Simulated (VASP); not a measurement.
Crystal: NbI.

```
Nb I
1.0
     0.00000    3.10292    3.10292
     3.10292    0.00000    3.10292
     3.10292    3.10292    0.00000
Nb I
1 1
Direct
  0.00000 0.00000 0.00000
  0.50000 0.50000 0.50000
```

```yaml
Program: VASP 6.6.1
Task: relaxation of cell and atoms
Functional: PBE
Potentials_or_basis: VASP PAW PBE potentials, release 64 (Nb_sv, I)
Cutoff: 500 eV
k_mesh: 5 × 5 × 5
Occupations: fermi-dirac, width 0.0149 eV
Spin: no spin polarisation
```

At the start: pressure -10.0 GPa; volume 29.88 Å³/atom.

Problem. How do energy, volume and symmetry change on relaxing?

Solution. Over 6 steps the energy falls by 235.1 meV/atom and the volume is 23.87 Å³/atom (-20.1 %); space group Fm-3m (No. 225, to 0.1 Å) before and after.

The path:
| step | energy change (eV) | largest force (eV/Å) | pressure (GPa) | volume (Å³) |
| --- | --- | --- | --- | --- |
| 1 | 0.0000 | 0.0000 | -10.03 | 59.75 |
| 2 | -0.4226 | 0.0000 | 5.88 | 44.99 |
| 3 | -0.4701 | 0.0000 | -0.22 | 47.87 |
| 4 | -0.4701 | 0.0000 | 0.17 | 47.65 |
| 5 | -0.4702 | 0.0000 | -0.13 | 47.82 |
| 6 | -0.4702 | 0.0000 | 0.00 | 47.74 |

Final structure:
```
Nb I
1.0
     0.00000    2.87930    2.87930
     2.87930    0.00000    2.87930
     2.87930    2.87930    0.00000
Nb I
1 1
Direct
  0.00000 0.00000 0.00000
  0.50000 0.50000 0.50000
```

Caveat: the volume moved by over 15 % at a fixed basis, so the end points are rough.

Cost: the PBE cell relaxation behind this (2 atoms in its input) took 66 s of wall time on one MPI rank of Intel Xeon 8481C. Launch command: `mpirun -np 1 vasp_std > vasp.out`. The host was shared, so the time is rough.
